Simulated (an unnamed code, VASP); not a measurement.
**One calculation of AlNi3, two programs**

File INCAR:

```
PREC = Accurate ; ENCUT = 520
EDIFF = 1E-6 ; ISMEAR = 0
SIGMA = 0.15 ; LREAL = F
LASPH = T ; NELM = 60
ALGO = Fast ; ISIF = 2
LWAVE = F ; LCHARG = F
GGA = PS ; NBANDS = 24
```

File KPOINTS:

```
Automatic mesh
0
Gamma
  14 14 14
```

The input POSCAR:

```
AlNi3
1.0
    0.2030608609      2.8425001279      2.8425001279
    2.8425001279      0.2030608609      2.8425001279
    2.8425001279      2.8425001279      0.2030608609
Al Ni
1 3
Direct
    0.5000000000      0.5000000000      0.5000000000
    0.2500000000      0.2500000000      0.2500000000
    0.0000000000      0.0000000000      0.0000000000
    0.7500000000      0.7500000000      0.7500000000
```

Input for the unnamed code:

```yaml
crystal:
  lattice:
    - [0.2030608609, 2.8425001279, 2.8425001279]
    - [2.8425001279, 0.2030608609, 2.8425001279]
    - [2.8425001279, 2.8425001279, 0.2030608609]
  atoms:
    - { symbol: Al, position: [0.5, 0.5, 0.5] }
    - { symbol: Ni, position: [0.25, 0.25, 0.25] }
    - { symbol: Ni, position: [0.0, 0.0, 0.0] }
    - { symbol: Ni, position: [0.75, 0.75, 0.75] }
basis:
  ecutwfc: 520.0
kpoints:
  mp_grid: { grid: [14, 14, 14] }
hamiltonian:
  xc: pbesol
  pseudopotentials: { kind: paw, paw: { folder: soft_1 } }
scf:
  occupations: { method: gaussian, width: 0.15 }
output:
  forces: true
  stress: true
  eigenvalues: true
```

Alike in both runs: task single point; functional PBEsol; k mesh 14 × 14 × 14; occupations gaussian, width 0.15 eV; no spin polarisation.

```csv
,VASP,unnamed code
version,VASP 6.6.1,unnamed code
potentials or method,"VASP PAW PBE potentials, release 64 (Al, Ni)","scalar-relativistic, plane waves, PAW"
plane-wave cutoff (eV),520,520
valence electrons in the cell,33,57
```

|  | VASP | unnamed code | unnamed code less VASP |
| --- | --- | --- | --- |
| gap on the k mesh at the Fermi level (eV) | none | none | - |
| pressure (GPa) | 18.3 | 18.3 | +0.04 |
| traceless stress, the component that is largest in VASP (GPa) | -11.03 | -11.11 | -0.081 |
| rms of the force components (eV/Å) | 0.051 | 0.056 | +0.0053 |

VASP's potentials were made for PBE, not for PBEsol, and the unnamed code warns of the same on its side. Atom by atom the forces differ by 0.005 eV/Å (rms over components). A gap of «none» marks a metal or a gap that the smearing closes. VASP's potentials hold 33 valence electrons a cell and the unnamed code's 57, so a difference there can come from the potentials and not from the codes.

Run times:

- unnamed code: 8.6 s of wall time on 4 threads of an AMD EPYC 7R43 (Zen 3), started by `dft run input.yaml --threads 4 --pin off --max-ram 8192MiB --backend cpu --events-out ev --progress --plain --runs-dir out`.

Each run was timed once on a host shared with other jobs, which can slow it. A run may also have computed things that aren't shown. The unnamed code was a development build. These times show the scale of the cost.
